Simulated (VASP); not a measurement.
# Ag (Fm-3m) in VASP: a series of runs

The runs below take Ag through single point, relaxation of cell and atoms, with PBE.

Everything below comes from runs of VASP 6.6.1. Logs are shortened: lines on timing, memory, paths and dates and some standing lists are left out, and cuts for length are marked.

### 1 The cell of the first run

Symmetry: Fm-3m, No. 225, cubic system. The conventional cell has a = 4.149 Å, b = 4.149 Å, c = 4.149 Å, α = 90.00°, β = 90.00°, γ = 90.00°. Within 3.9 Å of Ag (site symmetry m-3m) lie 12 Ag at 2.93 Å.

### 2 Single point, PBE

Contents of INCAR:

```
SYSTEM = Ag
ALGO     = Normal         ! electronic algorithm
EDIFF    = 1E-6           ! SCF threshold, eV
ENCUT    = 500            ! plane-wave cutoff, eV
GGA      = PE             ! functional
GGA_COMPAT= .FALSE.      
ISIF     = 2              ! what is computed and relaxed
ISMEAR   = -1             ! smearing method
LASPH    = .TRUE.         ! aspherical terms in the spheres
LCHARG   = .FALSE.        ! write CHGCAR
LREAL    = .FALSE.        ! projectors in reciprocal space
LWAVE    = .FALSE.        ! write WAVECAR
NBANDS   = 12             ! bands
NELM     = 120            ! most SCF steps
PREC     = Accurate       ! precision mode
SIGMA    = 0.15           ! smearing width, eV
```

Contents of KPOINTS:

```
k-points
0
G
  16 16 16
  0 0 0
```

Contents of POSCAR:

```
Ag
1.0
    0.0000000000      2.0746601191      2.0746601191
    2.0746601191      0.0000000000      2.0746601191
    2.0746601191      2.0746601191      0.0000000000
Ag
1
Direct
    0.0000000000      0.0000000000      0.0000000000
```

Potentials or basis: VASP PAW PBE potentials, release 64 (Ag).

Launch:

```console
> cat potpaw_PBE.64/Ag/POTCAR > POTCAR
> mpirun -np 1 vasp_std > vasp.out
```

OUTCAR:

```text
SYSTEM = Ag
   EDIFF = 1E-6
   ENCUT = 500
   GGA = PE
   ISIF = 2
   ISMEAR = -1
   LASPH = .TRUE.
   LREAL = .FALSE.
   NELM = 120
   PREC = Accurate

 ion  position               nearest neighbor table
   1  0.000  0.000  0.000-

  LATTYP: Found a face centered cubic cell.
 ALAT       =     4.1493202382

  Lattice vectors:

 A1 = (   0.0000000000,   2.0746601191,   2.0746601191)
 A2 = (   2.0746601191,   0.0000000000,   2.0746601191)
 A3 = (   2.0746601191,   2.0746601191,   0.0000000000)

Analysis of symmetry for initial positions (statically):
=====================================================================
 Subroutine PRICEL returns:
 Original cell was already a primitive cell.

 Routine SETGRP: Setting up the symmetry group for a
 face centered cubic supercell.

 Subroutine GETGRP returns: Found 48 space group operations
 (whereof 48 operations were pure point group operations)
 out of a pool of 48 trial point group operations.

The static configuration has the point symmetry O_h .

Analysis of symmetry for dynamics (positions and initial velocities):
=====================================================================
 Subroutine PRICEL returns:
 Original cell was already a primitive cell.

 Routine SETGRP: Setting up the symmetry group for a
 face centered cubic supercell.

 Subroutine GETGRP returns: Found 48 space group operations
 (whereof 48 operations were pure point group operations)
 out of a pool of 48 trial point group operations.

The dynamic configuration has the point symmetry O_h .

 Subroutine INISYM returns: Found 48 space group operations
 (whereof 48 operations are pure point group operations),
 and found     1 'primitive' translations

----------------------------------------------------------------------------------------

                                     Primitive cell

  volume of cell :      17.8596

  direct lattice vectors                    reciprocal lattice vectors
     0.000000000  2.074660119  2.074660119    -0.241003331  0.241003331  0.241003331
     2.074660119  0.000000000  2.074660119     0.241003331 -0.241003331  0.241003331
     2.074660119  2.074660119  0.000000000     0.241003331  0.241003331 -0.241003331

  length of vectors
     2.934012478  2.934012478  2.934012478     0.417430015  0.417430015  0.417430015

  position of ions in fractional coordinates (direct lattice)
     0.000000000  0.000000000  0.000000000

  ion indices of the primitive-cell ions
   primitive index   ion index
                 1           1

[... 79 lines left out ...]
   POTIM  = 0.5000    time-step for ionic-motion
   TEBEG  =    0.0;   TEEND  =   0.0 temperature during run
   PSTRESS=    0.0 pullay stress
   NELECT =      11.0000    total number of electrons
   NUPDOWN=      -1.0000    fix difference up-down
   EMIN   =  10.00;   EMAX   =-10.00  energy-range for DOS
   EFERMI =   0.00;   METHOD = LEGACY
   ISMEAR =    -1;   SIGMA  =   0.15  broadening in eV -4-tet -1-fermi 0-gaus
   EFERMI_NEDOS =   21; number of points for ismear=-14 and -15
   IALGO  =     38    algorithm
   IMIX   =      4    mixing-type and parameters
     AMIX     =   0.40;   BMIX     =  1.00
     AMIX_MAG =   1.60;   BMIX_MAG =  1.00
  volume/ion in A,a.u.               =      17.86       120.52
  Fermi-wavevector in a.u.,A,eV,Ry     =   1.392886  2.632172 26.397074  1.940130
  Thomas-Fermi vector in A             =   2.516585
   LORBIT       =      0    0 simple, 1 ext, 2 COOP (PROOUT), +10 PAW based schemes
   GGA     = PE    functional components
   LHFCALC =     F    Hartree Fock is set to
   AEXX    =    0.0000 exact exchange contribution
   IVDW    =     0    specifies the selected vdW correction
   LEPSILON=     F    determine dielectric tensor
   LRPA    =     F    only Hartree local field effects (RPA)
 non-spin polarized calculation
  energy-cutoff  :      500.00
  volume of cell :       17.86
 maximum number of plane-waves:       469
 NGX is ok and might be reduce to    24

 number of electron      11.0000000 magnetization

 Free energy of the ion-electron system (eV)
  ---------------------------------------------------
  ext. energy  EPLUGINS =         0.00000000
  ---------------------------------------------------
  free energy    TOTEN  =        -2.72882405 eV

  energy without entropy =       -2.70957472  energy(sigma->0) =       -2.71919939

 E-fermi :   7.7978     XC(G=0): -11.9351

 val. band max:        7.7581059059   @ k =   0.5000   0.1875   0.0625
 cond. band min:       7.8508887806   @ k =   0.4375   0.3750   0.0000
 fundamental gap:      0.0927828747
 Fermi energy:         7.7977975247

 k-point     1 :       0.0000    0.0000    0.0000
  band No.  band energies     occupation
      1       0.3690      2.00000
      2       3.1585      2.00000
      3       3.1585      2.00000
      4       3.1585      2.00000
      5       4.1103      2.00000
      6       4.1103      2.00000
      7      23.7190      0.00000
      8      27.0228      0.00000
      9      27.0228      0.00000
     10      27.0228      0.00000
     11      31.7202      0.00000
     12      32.5738      0.00000
[... 331 lines left out ...]
 k-point    24 :      -0.0625    0.0625    0.0000
  band No.  band energies     occupation
      1       0.6783      2.00000
      2       3.0801      2.00000
      3       3.2328      2.00000
      4       3.2596      2.00000
      5       4.0380      2.00000
      6       4.1297      2.00000
      7      23.6452      0.00000
      8      25.0346      0.00000
      9      26.3847      0.00000
     10      27.5920      0.00000
     11      30.8035      0.00000
     12      32.5248      0.00000

 [... further k-points ...]

------------------------ aborting loop because EDIFF is reached ----------------------------------------

  FORCE on cell =-STRESS in cart. coord.  units (eV):
  Direction    XX          YY          ZZ          XY          YZ          ZX
  --------------------------------------------------------------------------------------
  -------------------------------------------------------------------------------------
  Total       -0.0125387     -0.0125387     -0.0125387      0.0000000      0.0000000      0.0000000
  in kB       -1.1248462     -1.1248462     -1.1248462      0.0000000      0.0000000      0.0000000
  external PRESSURE =      -1.1248462 kB  Pullay stress =       0.0000000 kB

 VOLUME and BASIS-vectors are now :
 -----------------------------------------------------------------------------
  energy-cutoff  :      500.00
  volume of cell :       17.86
      direct lattice vectors                 reciprocal lattice vectors
     0.000000000  2.074660119  2.074660119    -0.241003331  0.241003331  0.241003331
     2.074660119  0.000000000  2.074660119     0.241003331 -0.241003331  0.241003331
     2.074660119  2.074660119  0.000000000     0.241003331  0.241003331 -0.241003331

 POSITION                                       TOTAL-FORCE (eV/Angst)
 -----------------------------------------------------------------------------------
      0.00000      0.00000      0.00000         0.000000      0.000000      0.000000
 -----------------------------------------------------------------------------------
    total drift:                               -0.000000      0.000000      0.000000

  FREE ENERGIE OF THE ION-ELECTRON SYSTEM (eV)
  ---------------------------------------------------
  free  energy   TOTEN  =        -2.7288240531 eV

  energy  without entropy=       -2.7095747240  energy(sigma->0) =       -2.71919939
```

OSZICAR:

```text
N       E                     dE             d eps       ncg     rms          rms(c)
DAV:   1     0.509515578070E+02    0.50952E+02   -0.52534E+03  3504   0.789E+02
DAV:   2    -0.219166256440E+01   -0.53143E+02   -0.50298E+02  4008   0.188E+02
DAV:   3    -0.296767170864E+01   -0.77601E+00   -0.77527E+00  4100   0.244E+01
DAV:   4    -0.297007101650E+01   -0.23993E-02   -0.23992E-02  4056   0.142E+00
DAV:   5    -0.297009110340E+01   -0.20087E-04   -0.20086E-04  4104   0.115E-01    0.464E+00
DAV:   6    -0.273771530284E+01    0.23238E+00   -0.94688E-01  3824   0.864E+00    0.307E+00
DAV:   7    -0.273130492828E+01    0.64104E-02   -0.76296E-03  4016   0.829E-01    0.176E+00
DAV:   8    -0.272881084991E+01    0.24941E-02   -0.70095E-04  3912   0.203E-01    0.785E-02
DAV:   9    -0.272881897499E+01   -0.81251E-05   -0.87438E-06  4124   0.217E-02    0.255E-02
DAV:  10    -0.272882441874E+01   -0.54438E-05   -0.41095E-06  3920   0.191E-02    0.463E-03
DAV:  11    -0.272882405313E+01    0.36562E-06   -0.79232E-08  2132   0.236E-03
   1 F= -.27288241E+01 E0= -.27191994E+01  d E =-.192493E-01
```

Run time: 12 s. Hardware: 1 thread of Intel Xeon 8481C, shared host; peak memory 0.16 GiB.

What came out:

- Free energy: -2.7288 eV
- Pressure: -0.1 GPa
- Band gap on the k mesh: zero (an odd number of electrons rules out a gap without spin polarisation)

Levels at points of the mesh, in eV from the Fermi level:
| k point | band 3 | band 4 | band 5 | band 6 | band 7 | band 8 | band 9 | band 10 |
| --- | --- | --- | --- | --- | --- | --- | --- | --- |
| (0.00, 0.00, 0.00) | -4.64 | -4.64 | -3.69 | -3.69 | 15.92 | 19.23 | 19.23 | 19.23 |
| (0.50, 0.00, 0.00) | -4.66 | -2.95 | -2.95 | -0.27 | 3.36 | 15.15 | 17.40 | 17.40 |
| (0.50, 0.50, 0.00) | -2.98 | -2.76 | -2.76 | 1.65 | 6.39 | 10.44 | 10.44 | 16.64 |

### 3 Single point, PBE

Contents of INCAR:

```
PREC = Accurate ; ENCUT = 500
EDIFF = 1E-6 ; ISMEAR = 0
SIGMA = 0.1 ; LREAL = F
LASPH = T ; NELM = 120
ALGO = Normal ; ISIF = 2
LWAVE = F ; LCHARG = F
GGA = PE ; NBANDS = 12
GGA_COMPAT = F
```

Contents of KPOINTS:

```
Automatic mesh
0
Gamma
  14 14 14
```

Contents of POSCAR:

```
Ag
1.0
    0.0000000000      2.0744659596      2.0744659596
    2.0744659596      0.0000000000      2.0744659596
    2.0744659596      2.0744659596      0.0000000000
Ag
1
Direct
    0.0000000000      0.0000000000      0.0000000000
```

Potentials or basis: VASP PAW PBE potentials, release 64 (Ag).

Launch:

```console
> cat potpaw_PBE.64/Ag/POTCAR > POTCAR
> mpirun -np 1 vasp_std > vasp.out
```

Run time: 18 s. Hardware: 1 thread of Intel Xeon 8481C, shared host; peak memory 0.15 GiB.

It converged, with:

```yaml
Free_energy: -2.7180 eV
Pressure: -0.1 GPa
Band_gap_on_the_k_mesh: zero (an odd number of electrons rules out a gap without spin polarisation)
```

Levels at points of the mesh, in eV from the Fermi level:
| k point | band 2 | band 3 | band 4 | band 5 | band 6 | band 7 | band 8 | band 9 | band 10 | band 11 |
| --- | --- | --- | --- | --- | --- | --- | --- | --- | --- | --- |
| (0.00, 0.00, 0.00) | -4.59 | -4.59 | -4.59 | -3.64 | -3.64 | 15.97 | 19.28 | 19.28 | 19.28 | 23.98 |
| (0.50, 0.00, 0.00) | -4.61 | -4.61 | -2.90 | -2.90 | -0.22 | 3.41 | 15.20 | 17.45 | 17.45 | 22.26 |
| (0.50, 0.50, 0.00) | -5.97 | -2.93 | -2.71 | -2.71 | 1.71 | 6.45 | 10.49 | 10.49 | 16.70 | 16.72 |

### 4 Relaxation of cell and atoms, PBE

This run uses another cell than the first one, of 17.68 Å³/atom.

Contents of INCAR:

```
SYSTEM = Ag
PREC     = Accurate       ! precision mode
ENCUT    = 500            ! plane-wave cutoff, eV
EDIFF    = 1E-7           ! SCF threshold, eV
ISMEAR   = 0              ! smearing method
SIGMA    = 0.1            ! smearing width, eV
LREAL    = .False.        ! projectors in reciprocal space
LASPH    = .True.         ! aspherical terms in the spheres
NELM     = 120            ! most SCF steps
ALGO     = Normal         ! electronic algorithm
ISIF     = 3              ! what is computed and relaxed
LWAVE    = .False.        ! write WAVECAR
LCHARG   = .False.        ! write CHGCAR
GGA      = PE             ! functional
IBRION   = 2              ! ionic algorithm
NSW      = 100            ! ionic steps
EDIFFG   = -0.002         ! ionic threshold
GGA_COMPAT= .False.      
NELMIN   = 4
```

Contents of KPOINTS:

```
Automatic mesh
0
Gamma
  14 14 14
  0 0 0
```

Contents of POSCAR:

```
Ag
1.0
    0.0000000000      2.0675000000      2.0675000000
    2.0675000000      0.0000000000      2.0675000000
    2.0675000000      2.0675000000      0.0000000000
Ag
1
Direct
    0.0000000000      0.0000000000      0.0000000000
```

Launch:

```console
> cat potpaw_PBE.64/Ag/POTCAR > POTCAR
> mpirun -np 1 vasp_std > vasp.out
```

It took 21 s on 1 thread of Intel Xeon 8481C, shared host; peak memory 0.15 GiB.

Results (log left out):

- Free energy: -2.7179 eV
- Relaxed volume: 17.83 Å³/atom
- Relaxed cell: a = 2.932 Å, b = 2.932 Å, c = 2.932 Å, α = 60.00°, β = 60.00°, γ = 60.00°
- Space group after relaxing (to 0.1 Å): Fm-3m (No. 225)
- Energy gained by relaxing: 0.4 meV/atom
- Ionic steps: 3
- Pressure after relaxing: 0.0 GPa
- Band gap on the k mesh: zero (an odd number of electrons rules out a gap without spin polarisation)

Step by step:
| step | energy change (eV) | largest force (eV/Å) | pressure (GPa) | volume (Å³) |
| --- | --- | --- | --- | --- |
| 1 | 0.0000 | 0.0000 | 0.80 | 17.68 |
| 2 | -0.0003 | 0.0000 | -0.35 | 17.90 |
| 3 | -0.0004 | 0.0000 | -0.02 | 17.83 |

Final structure:
```cif
data_structure
_symmetry_space_group_name_H-M 'P 1'
_symmetry_Int_Tables_number 1
_cell_length_a 2.9324
_cell_length_b 2.9324
_cell_length_c 2.9324
_cell_angle_alpha 60.000
_cell_angle_beta 60.000
_cell_angle_gamma 60.000
_cell_volume 17.83
loop_
_atom_site_label
_atom_site_type_symbol
_atom_site_fract_x
_atom_site_fract_y
_atom_site_fract_z
_atom_site_occupancy
Ag1 Ag 0.00000 0.00000 0.00000 1
```

Levels at points of the mesh, in eV from the Fermi level:
| k point | band 3 | band 4 | band 5 | band 6 | band 7 | band 8 | band 9 |
| --- | --- | --- | --- | --- | --- | --- | --- |
| (0.00, 0.00, 0.00) | -4.59 | -4.59 | -3.64 | -3.64 | 15.98 | 19.29 | 19.29 |
| (0.50, 0.00, 0.00) | -4.61 | -2.90 | -2.90 | -0.22 | 3.42 | 15.20 | 17.47 |
| (0.50, 0.50, 0.00) | -2.93 | -2.71 | -2.71 | 1.70 | 6.46 | 10.50 | 10.50 |

### 5 The runs side by side

| task | cell | k mesh | smearing | gap on the mesh (eV) | pressure (GPa) |
| --- | --- | --- | --- | --- | --- |
| single point | a = 2.934 Å, angles 60.0°, 1 atom | 16 × 16 × 16 | fermi-dirac 0.15 eV | none | -0.1 |
| single point | a = 2.934 Å, angles 60.0°, 1 atom | 14 × 14 × 14 | gaussian 0.1 eV | none | -0.1 |
| relaxation of cell and atoms | relaxed from a = 2.924 Å, angles 60.0°, 1 atom | 14 × 14 × 14 | gaussian 0.1 eV | none | 0.0 |

Alike in all rows: level PBE; potentials or basis VASP PAW PBE potentials, release 64 (Ag); no spin polarisation; cutoff (eV) 500.

Total energies depend on the potentials used, so only differences within one code and one set of settings carry meaning.

The gap in the log of VASP goes by the Fermi energy; the results here count the filled bands.